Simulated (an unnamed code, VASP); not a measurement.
Ni3Ge in VASP and in the unnamed code

The input POSCAR:

```
Ni3Ge
1.0
    3.4921308755      0.0330371922      0.0133476459
    0.0330371922      3.5189143404     -0.0344976617
    0.0133476459     -0.0344976617      3.5199447481
Ni Ge
3 1
Direct
    0.4739496166      0.0232595574      0.5124385135
   -0.0224428142      0.4625648026      0.4958186937
    0.4663278887      0.5002115001     -0.0363427871
   -0.0032233850      0.0275891387     -0.0046931609
```

INCAR.step1

```
PREC = Accurate
ENCUT = 520
ISMEAR = 0
SIGMA = 0.1
LREAL = False
LASPH = True
NELM = 100
NBANDS = 30
GGA = PE
ALGO = Normal
EDIFF = 1E-4
LWAVE = True
LCHARG = False
```

File INCAR.step2:

```
PREC = Accurate
ENCUT = 520
EDIFF = 1E-7
ISMEAR = 0
SIGMA = 0.1
LREAL = False
LASPH = True
NELM = 100
ALGO = Normal
ISIF = 2
LWAVE = False
LCHARG = False
METAGGA = R2SCAN
LMIXTAU = True
NBANDS = 30
ISTART = 1
```

The input KPOINTS:

```
regular mesh
0
Gamma
  8 8 8
```

Input for the unnamed code:

```yaml
crystal:
  lattice:
    - [3.4921308755, 0.0330371922, 0.0133476459]
    - [0.0330371922, 3.5189143404, -0.0344976617]
    - [0.0133476459, -0.0344976617, 3.5199447481]
  atoms:
    - { symbol: Ni, position: [0.4739496166, 0.0232595574, 0.5124385135] }
    - { symbol: Ni, position: [-0.0224428142, 0.4625648026, 0.4958186937] }
    - { symbol: Ni, position: [0.4663278887, 0.5002115001, -0.0363427871] }
    - { symbol: Ge, position: [-0.003223385, 0.0275891387, -0.0046931609] }
basis:
  ecutwfc: 500
kpoints:
  mp_grid: { grid: [8, 8, 8] }
hamiltonian:
  xc: r2scan
scf:
  occupations: { method: gaussian, width: 0.1 }
output:
  forces: true
  stress: true
  eigenvalues: true
```

Change from the starting cell: all atoms moved at random (sigma 0.1 Å), cell strained at random (1 %).

Alike in both runs: task single point; functional r2SCAN; k mesh 8 × 8 × 8; occupations gaussian, width 0.1 eV; no spin polarisation.

|  | VASP | unnamed code |
| --- | --- | --- |
| version | VASP 6.6.1 | unnamed code |
| potentials or method | VASP PAW PBE potentials, release 64 (Ni, Ge_d), cutoff 520 eV | scalar-relativistic, plane waves, PAW |
| valence electrons in the cell | 44 | 68 |

|  | VASP | unnamed code | unnamed code less VASP |
| --- | --- | --- | --- |
| gap on the k mesh at the Fermi level (eV) | none | none | - |
| pressure (GPa) | 11.2 | 10.9 | -0.27 |
| traceless stress, the component that is largest in VASP (GPa) | 3.97 | 3.96 | -0.001 |
| rms of the force components (eV/Å) | 1.257 | 1.254 | -0.0029 |

VASP's potentials were made for PBE, not for r2SCAN. Atom by atom the forces differ by 0.006 eV/Å (rms over components). A gap of «none» marks a metal or a gap that the smearing closes. VASP's potentials hold 44 valence electrons a cell and the unnamed code's 68, so a difference there can come from the potentials and not from the codes.

Cost of the runs:

- unnamed code: 54 s of wall time on 1 thread of an Intel Xeon 6975P-C (Granite Rapids), started by `dft run input.yaml --threads 1 --pin off --max-ram 2560MiB --backend cpu --events-out ev --progress --plain --runs-dir out`.

Each run was timed once on a shared host, so it is rough. A run may also have computed things that aren't shown. The unnamed code was a development build.
